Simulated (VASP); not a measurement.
# MgRhCl (P4/nmm) in VASP: single point with PBE

Aim: the single point of MgRhCl with PBE.

Everything below comes from runs of VASP 6.6.1. Logs are shortened: lines on timing, memory, paths and dates and some standing lists are left out, and cuts for length are marked.

### Step 1. The cell of the first run

It takes space group P4/nmm (No. 129, tetragonal). The conventional cell has a = 3.834 Å, b = 3.834 Å, c = 6.626 Å, α = 90.00°, β = 90.00°, γ = 90.00°. Mg (site symmetry -4m2) has 4 Rh at 2.68 Å and 4 Mg at 2.71 Å and 4 Cl at 2.91 Å within 3.5 Å. Rh (site symmetry 4mm) has 5 Cl at 2.56 to 2.73 Å and 4 Mg at 2.68 Å within 3.4 Å. Within 3.6 Å of Cl (site symmetry 4mm) lie 5 Rh at 2.56 to 2.73 Å and 4 Mg at 2.91 Å and 4 Cl at 3.52 Å.

### Step 2. Single point, PBE

INCAR reads:

```
ALGO = Normal
EDIFF = 1E-6
ENCUT = 600
GGA = PE
GGA_COMPAT = False
ISIF = 2
ISMEAR = -1
LASPH = True
LCHARG = False
LREAL = False
LWAVE = False
NBANDS = 33
NELM = 120
PREC = Accurate
SIGMA = 0.1
```

KPOINTS reads:

```
k-points
0
Gamma
  8 8 5
```

POSCAR reads:

```
MgRhCl
1.0
    3.8342790000      0.0000000000      0.0000000000
    0.0000000000      3.8342790000      0.0000000000
    0.0000000000      0.0000000000      6.6263650000
Mg Rh Cl
2 2 2
Direct
    0.0000000000      0.0000000000      0.0000000000
    0.5000000000      0.5000000000      0.0000000000
    0.0000000000      0.5000000000      0.7164671104
    0.5000000000      0.0000000000      0.2835328896
    0.0000000000      0.5000000000      0.3303679892
    0.5000000000      0.0000000000      0.6696320108
```

Potentials or basis: VASP PAW PBE potentials, release 64 (Mg, Rh_pv, Cl).

The run is started by

```
> cat potpaw_PBE.64/Mg/POTCAR potpaw_PBE.64/Rh_pv/POTCAR potpaw_PBE.64/Cl/POTCAR > POTCAR
> mpirun -np 1 vasp_std > vasp.out
```

OUTCAR:

```text
EDIFF = 1E-6
   ENCUT = 600
   GGA = PE
   ISIF = 2
   ISMEAR = -1
   LASPH = True
   LREAL = False
   NELM = 120
   PREC = Accurate

 ion  position               nearest neighbor table
   1  0.000  0.000  0.000-   3 2.68   4 2.68   3 2.68   4 2.68   2 2.71   2 2.71   2 2.71   2 2.71
                             5 2.91   6 2.91   6 2.91   5 2.91
   2  0.500  0.500  0.000-   3 2.68   4 2.68   4 2.68   3 2.68   1 2.71   1 2.71   1 2.71   1 2.71
                             5 2.91   6 2.91   5 2.91   6 2.91
   3  0.000  0.500  0.716-   5 2.56   2 2.68   1 2.68   1 2.68   2 2.68   6 2.73   6 2.73   6 2.73
                             6 2.73
   4  0.500  0.000  0.284-   6 2.56   2 2.68   1 2.68   2 2.68   1 2.68   5 2.73   5 2.73   5 2.73
                             5 2.73
   5  0.000  0.500  0.330-   3 2.56   4 2.73   4 2.73   4 2.73   4 2.73   1 2.91   2 2.91   2 2.91
                             1 2.91
   6  0.500  0.000  0.670-   4 2.56   3 2.73   3 2.73   3 2.73   3 2.73   1 2.91   1 2.91   2 2.91
                             2 2.91

  LATTYP: Found a simple tetragonal cell.
 ALAT       =     3.8342790000
 C/A-ratio  =     1.7281906194

  Lattice vectors:

 A1 = (   3.8342790000,   0.0000000000,   0.0000000000)
 A2 = (   0.0000000000,   3.8342790000,   0.0000000000)
 A3 = (   0.0000000000,   0.0000000000,   6.6263650000)

Analysis of symmetry for initial positions (statically):
=====================================================================
 Subroutine PRICEL returns:
 Original cell was already a primitive cell.

 Routine SETGRP: Setting up the symmetry group for a
 simple tetragonal supercell.

 Subroutine GETGRP returns: Found 16 space group operations
 (whereof  8 operations were pure point group operations)
 out of a pool of 16 trial point group operations.

The static configuration has the point symmetry D_2d.
 The point group associated with its full space group is D_4h.

Analysis of symmetry for dynamics (positions and initial velocities):
=====================================================================
 Subroutine PRICEL returns:
 Original cell was already a primitive cell.

 Routine SETGRP: Setting up the symmetry group for a
 simple tetragonal supercell.

 Subroutine GETGRP returns: Found 16 space group operations
 (whereof  8 operations were pure point group operations)
 out of a pool of 16 trial point group operations.

The dynamic configuration has the point symmetry D_2d.
 The point group associated with its full space group is D_4h.

 Subroutine INISYM returns: Found 16 space group operations
 (whereof  8 operations are pure point group operations),
 and found     1 'primitive' translations

----------------------------------------------------------------------------------------

                                     Primitive cell

  volume of cell :      97.4188

  direct lattice vectors                    reciprocal lattice vectors
     3.834279000  0.000000000  0.000000000     0.260805226  0.000000000  0.000000000
     0.000000000  3.834279000  0.000000000     0.000000000  0.260805226  0.000000000
     0.000000000  0.000000000  6.626365000     0.000000000  0.000000000  0.150912303

  length of vectors
     3.834279000  3.834279000  6.626365000     0.260805226  0.260805226  0.150912303

  position of ions in fractional coordinates (direct lattice)
     0.000000000  0.000000000  0.000000000
     0.500000000  0.500000000  0.000000000
     0.000000000  0.500000000  0.716467110
     0.500000000  0.000000000  0.283532890
     0.000000000  0.500000000  0.330367989
     0.500000000  0.000000000  0.669632011

  ion indices of the primitive-cell ions
   primitive index   ion index
                 1           1
                 2           2
                 3           3
                 4           4
                 5           5
                 6           6

----------------------------------------------------------------------------------------

 KPOINTS: k-points

Automatic generation of k-mesh.
 Grid dimensions read from file:
 generate k-points for:    8    8    5

 Generating k-lattice:

  Cartesian coordinates                     Fractional coordinates (reciprocal lattice)
     0.032600653  0.000000000  0.000000000     0.125000000  0.000000000  0.000000000
     0.000000000  0.032600653  0.000000000     0.000000000  0.125000000  0.000000000
     0.000000000  0.000000000  0.030182461     0.000000000  0.000000000  0.200000000

  Length of vectors
     0.032600653  0.032600653  0.030182461

  Shift w.r.t. Gamma in fractional coordinates (k-lattice)
     0.000000000  0.000000000  0.000000000

 Subroutine IBZKPT returns following result:
 ===========================================

 Found     45 irreducible k-points:

 Following reciprocal coordinates:
            Coordinates               Weight
  0.000000  0.000000  0.000000      1.000000
  0.125000  0.000000  0.000000      4.000000
  0.250000  0.000000  0.000000      4.000000
  0.375000  0.000000  0.000000      4.000000
  0.500000  0.000000  0.000000      2.000000
  0.125000  0.125000  0.000000      4.000000
[... 16 lines left out ...]
  0.375000  0.125000  0.200000     16.000000
  0.500000  0.125000  0.200000      8.000000
 [... further k-points ...]
   k-points           NKPTS =     45   k-points in BZ     NKDIM =     45   number of bands    NBANDS=     33
   number of dos      NEDOS =    301   number of ions     NIONS =      6
   total plane-waves  NPLWV =  55296
   dimension x,y,z NGX =    32 NGY =   32 NGZ =   54
   dimension x,y,z NGXF=    64 NGYF=   64 NGZF=  108
   ions per type =               2   2   2
   NGX,Y,Z   is equivalent  to a cutoff of  13.87, 13.87, 13.55 a.u.
   NGXF,Y,Z  is equivalent  to a cutoff of  27.75, 27.75, 27.10 a.u.
 SYSTEM =  unknown system
   PREC   = accura    normal or accurate (medium, high low for compatibility)
   ISTART =      0    job   : 0-new  1-cont  2-samecut
   ICHARG =      2    charge: 1-file 2-atom 10-const
   ISPIN  =      1    spin polarized calculation?
   LNONCOLLINEAR =      F non collinear calculations
   LSORBIT =      F    spin-orbit coupling
   LASPH  =      T    aspherical Exc in radial PAW
   ENCUT  =  600.0 eV  44.10 Ry    6.64 a.u.   7.66  7.66 13.23*2*pi/ulx,y,z
   NELM   =    120;   NELMIN=  2; NELMDL= -5     # of ELM steps
   EDIFF  = 0.1E-05   stopping-criterion for ELM
   LREAL  =      F    real-space projection
   EDIFFG = 0.1E-04   stopping-criterion for IOM
   NSW    =      0    number of steps for IOM
   IBRION =     -1    ionic relax: 0-MD 1-quasi-New 2-CG
   NFREE  =      0    steps in history (QN), initial steepest desc. (CG)
   ISIF   =      2    stress and relaxation
   ISYM   =      2    0-nonsym 1-usesym 2-fastsym
   POTIM  = 0.5000    time-step for ionic-motion
   TEBEG  =    0.0;   TEEND  =   0.0 temperature during run
   PSTRESS=    0.0 pullay stress
   NELECT =      48.0000    total number of electrons
   NUPDOWN=      -1.0000    fix difference up-down
   EMIN   =  10.00;   EMAX   =-10.00  energy-range for DOS
   EFERMI =   0.00;   METHOD = LEGACY
   ISMEAR =    -1;   SIGMA  =   0.10  broadening in eV -4-tet -1-fermi 0-gaus
   EFERMI_NEDOS =   21; number of points for ismear=-14 and -15
   IALGO  =     38    algorithm
   IMIX   =      4    mixing-type and parameters
     AMIX     =   0.40;   BMIX     =  1.00
     AMIX_MAG =   1.60;   BMIX_MAG =  1.00
  volume/ion in A,a.u.               =      16.24       109.57
  Fermi-wavevector in a.u.,A,eV,Ry     =   1.293027  2.443467 22.747843  1.671919
  Thomas-Fermi vector in A             =   2.424698
   LORBIT       =      0    0 simple, 1 ext, 2 COOP (PROOUT), +10 PAW based schemes
   GGA     = PE    functional components
   LHFCALC =     F    Hartree Fock is set to
   AEXX    =    0.0000 exact exchange contribution
   IVDW    =     0    specifies the selected vdW correction
   LEPSILON=     F    determine dielectric tensor
   LRPA    =     F    only Hartree local field effects (RPA)
 non-spin polarized calculation
  energy-cutoff  :      600.00
  volume of cell :       97.42
 maximum number of plane-waves:      3315
 NGX is ok and might be reduce to    32

 number of electron      48.0000007 magnetization

 Free energy of the ion-electron system (eV)
  ---------------------------------------------------
  ext. energy  EPLUGINS =         0.00000000
  ---------------------------------------------------
  free energy    TOTEN  =       -20.94738446 eV

  energy without entropy =      -20.84144139  energy(sigma->0) =      -20.89441293

 E-fermi :   7.0037     XC(G=0): -11.0036

 val. band max:        6.9485154868   @ k =   0.5000   0.3750   0.4000
 cond. band min:       7.0107532351   @ k =   0.2500   0.0000   0.2000
 fundamental gap:      0.0622377483
 Fermi energy:         7.0036731058

 k-point     1 :       0.0000    0.0000    0.0000
  band No.  band energies     occupation
      1     -38.5429      2.00000
      2     -38.5373      2.00000
      3     -38.3286      2.00000
      4     -38.3286      2.00000
      5     -38.3268      2.00000
      6     -38.3268      2.00000
[... 25 lines left out ...]
     32      14.6331      0.00000
     33      15.4291      0.00000

 k-point     2 :       0.1250    0.0000    0.0000
  band No.  band energies     occupation
      1     -38.5426      2.00000
      2     -38.5374      2.00000
      3     -38.3295      2.00000
      4     -38.3284      2.00000
      5     -38.3279      2.00000
      6     -38.3268      2.00000
[... 25 lines left out ...]
     32      14.1833      0.00000
     33      14.9943      0.00000
[... 754 lines left out ...]
     32      13.5124      0.00000
     33      14.1664      0.00000

 k-point    24 :       0.5000    0.1250    0.2000
  band No.  band energies     occupation
      1     -38.5395      2.00000
      2     -38.5395      2.00000
      3     -38.3349      2.00000
      4     -38.3349      2.00000
      5     -38.3280      2.00000
      6     -38.3280      2.00000
[... 25 lines left out ...]
     32      12.9578      0.00000
     33      14.3175      0.00000

 [... further k-points ...]

------------------------ aborting loop because EDIFF is reached ----------------------------------------

  FORCE on cell =-STRESS in cart. coord.  units (eV):
  Direction    XX          YY          ZZ          XY          YZ          ZX
  --------------------------------------------------------------------------------------
  -------------------------------------------------------------------------------------
  Total        3.9764313      3.9764313      4.9990847      0.0000000     -0.0000000      0.0000000
  in kB       65.3975223     65.3975223     82.2163700      0.0000000     -0.0000000      0.0000000
  external PRESSURE =      71.0038049 kB  Pullay stress =       0.0000000 kB

 VOLUME and BASIS-vectors are now :
 -----------------------------------------------------------------------------
  energy-cutoff  :      600.00
  volume of cell :       97.42
      direct lattice vectors                 reciprocal lattice vectors
     3.834279000  0.000000000  0.000000000     0.260805226  0.000000000  0.000000000
     0.000000000  3.834279000  0.000000000     0.000000000  0.260805226  0.000000000
     0.000000000  0.000000000  6.626365000     0.000000000  0.000000000  0.150912303

 POSITION                                       TOTAL-FORCE (eV/Angst)
 -----------------------------------------------------------------------------------
      0.00000      0.00000      0.00000        -0.000000     -0.000000      0.000000
      1.91714      1.91714      0.00000        -0.000000      0.000000      0.000000
      0.00000      1.91714      4.74757        -0.000000      0.000000     -0.002162
      1.91714      0.00000      1.87879        -0.000000      0.000000      0.002162
      0.00000      1.91714      2.18914        -0.000000     -0.000000     -0.002737
      1.91714      0.00000      4.43723         0.000000      0.000000      0.002737
 -----------------------------------------------------------------------------------
    total drift:                                0.000000      0.000000      0.000000

  FREE ENERGIE OF THE ION-ELECTRON SYSTEM (eV)
  ---------------------------------------------------
  free  energy   TOTEN  =       -20.9473844617 eV

  energy  without entropy=      -20.8414413943  energy(sigma->0) =      -20.89441293
```

Wall time 2.2 min (1 thread of Intel Xeon 8481C, shared host); peak memory 0.33 GiB.

What came out:

```
Free energy            : -20.9474 eV
Pressure               : 7.1 GPa
Band gap on the k mesh : zero (bands 24 and 25 overlap by 1.64 eV)
```

Forces in eV/Å, atoms in the order of the input:
```
Mg   0.000  0.000  0.000
Mg   0.000  0.000  0.000
Rh   0.000  0.000 -0.002
Rh   0.000  0.000  0.002
Cl   0.000  0.000 -0.003
Cl   0.000  0.000  0.003
```

Levels at points of the mesh, in eV from the Fermi level:
```tsv
k point	band 20	band 21	band 22	band 23	band 24	band 25	band 26	band 27	band 28	band 29
(0.00, 0.00, 0.00)	-1.61	-1.38	-1.26	-1.26	-1.17	-1.05	0.33	4.70	5.25	5.25
(0.50, 0.00, 0.00)	-1.05	-0.99	-0.99	0.60	0.60	1.17	1.17	2.65	2.65	5.61
(0.50, 0.50, 0.00)	-1.50	-0.80	-0.80	-0.75	-0.75	-0.18	-0.18	3.35	3.35	5.85
```

Caveat: the cell stands under pressure.

The gap in the log of VASP goes by the Fermi energy; the results here count the filled bands.